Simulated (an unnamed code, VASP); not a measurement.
**Two plane-wave programs on CsLiCr2Te2S3**

Contents of INCAR:

```
ALGO = Normal
EDIFF = 1E-7
ENCUT = 520
GGA = PE
ISIF = 2
ISMEAR = -1
ISPIN = 2
KPAR = 4
LASPH = True
LCHARG = False
LDAU = True
LDAUJ = 0 0 0 0 0
LDAUL = -1 -1 2 -1 -1
LDAUPRINT = 1
LDAUTYPE = 2
LDAUU = 0 0 6 0 0
LMAXMIX = 4
LORBIT = 11
LREAL = False
LWAVE = False
MAGMOM = 0 0 3 3 0 0 0 0 0
NBANDS = 47
NELM = 150
PREC = Accurate
SIGMA = 0.05
```

Contents of KPOINTS:

```
k-points
0
Gamma
  5 5 4
```

File POSCAR:

```
CsLiCr2Te2S3
1.0
    3.4216200000     -5.1806900000      0.0078400000
    3.4216200000      5.1806900000      0.0078400000
   -2.9041100000      0.0000000000      7.4309300000
Cs Li Cr Te S
1 1 2 2 3
Direct
    0.0937400000      0.0937400000      0.0085300000
    0.5887500000      0.5887500000      0.5533600000
    0.0564600000      0.4675500000      0.5579000000
    0.4675500000      0.0564600000      0.5579000000
    0.5648600000      0.8735700000      0.2903500000
    0.8735700000      0.5648600000      0.2903500000
    0.8115100000      0.3969700000      0.7334700000
    0.3969700000      0.8115100000      0.7334700000
    0.2140400000      0.2140400000      0.4837100000
```

Contents of input.yaml:

```yaml
crystal:
  lattice:
    - [3.42162, -5.18069, 0.00784]
    - [3.42162, 5.18069, 0.00784]
    - [-2.90411, 0.0, 7.43093]
  atoms:
    - { symbol: Cs, position: [0.09374, 0.09374, 0.00853] }
    - { symbol: Li, position: [0.58875, 0.58875, 0.55336] }
    - { symbol: Cr, position: [0.05646, 0.46755, 0.5579], spin: 3.0 }
    - { symbol: Cr, position: [0.46755, 0.05646, 0.5579], spin: 3.0 }
    - { symbol: Te, position: [0.56486, 0.87357, 0.29035] }
    - { symbol: Te, position: [0.87357, 0.56486, 0.29035] }
    - { symbol: S, position: [0.81151, 0.39697, 0.73347] }
    - { symbol: S, position: [0.39697, 0.81151, 0.73347] }
    - { symbol: S, position: [0.21404, 0.21404, 0.48371] }
hamiltonian:
  xc: pbe
  pseudopotentials: { kind: paw }
  hubbard: { sites: [{ species: Cr, l: d, u_eff: 6.0 }] }
magnetization:
  spin_polarized: true
kpoints:
  mp_grid: { grid: [5, 5, 4] }
scf:
  occupations: { method: fermi_dirac, width: 0.05 }
  n_extra_bands: 22
output:
  forces: true
  stress: true
  eigenvalues: true
  dos: { projected: true, de: 0.05, nscf_kmesh: { grid: [8, 8, 6] } }
  write_density: true
  write_potential: true
  elf: true
  volumetric_format: npy
```

Alike in both runs: functional PBE; k mesh 5 × 5 × 4; occupations fermi-dirac, width 0.05 eV; collinear spin; Hubbard terms Cr d U = 6.0 eV.

|  | VASP | unnamed code |
| --- | --- | --- |
| version | VASP 6.6.1 | unnamed code |
| potentials or method | VASP PAW PBE potentials, release 64 (Cs_sv, Li_sv, Cr_pv, Te, S) | unnamed-code PAW |
| plane-wave cutoff (eV) | 520 | 420 |
| valence electrons in the cell | 66 | 90 |
| task | single point | projected density of states |

|  | VASP | unnamed code | unnamed code less VASP |
| --- | --- | --- | --- |
| gap on the k mesh at the Fermi level (eV) | none | none | - |
| rms of the force components (eV/Å) | 0.775 | 0.874 | +0.0992 |
| net moment per atom (μB) | 0.65 | 0.66 | +0.009 |
| size of the moment on the site where the two differ most (μB) | 3.44 | 3.16 | -0.286 |

Site moments also hang on the region over which each program counts them. The programs project onto different local orbitals, so the same U acts differently, and such runs can settle in different states. Atom by atom the forces differ by 0.108 eV/Å (rms over components). A gap of «none» marks a metal or a gap that the smearing closes. VASP's potentials hold 66 valence electrons a cell and the unnamed code's 90, so a difference there can come from the potentials and not from the codes.

Neither program's run includes spin-orbit coupling. Noted on VASP's run: the cutoff is under 1.25 times that of the potentials, so the pressure is a little rough. Noted on the unnamed code's run: the magnetic or orbital state may not be the lowest.

Cost of the runs:

|  | VASP | unnamed code |
| --- | --- | --- |
| wall time | not given | 32 s |
| run on | 4 cores (one MPI rank each) | 8 threads |
| processor | Intel Xeon Platinum 8375C (Ice Lake) | AMD EPYC 9R45 (Zen 5) |
| launch command | `mpirun -np 4 vasp_std > vasp.out` | `dft run input.yaml --threads 8 --pin off --max-ram 20480MiB --backend cpu --events-out ev --progress --plain --runs-dir out` |

Each time is that of a single run on a host shared with other jobs, which can slow it. A time includes anything else that the run computed. The unnamed code was a development build. These times show the scale of the cost.
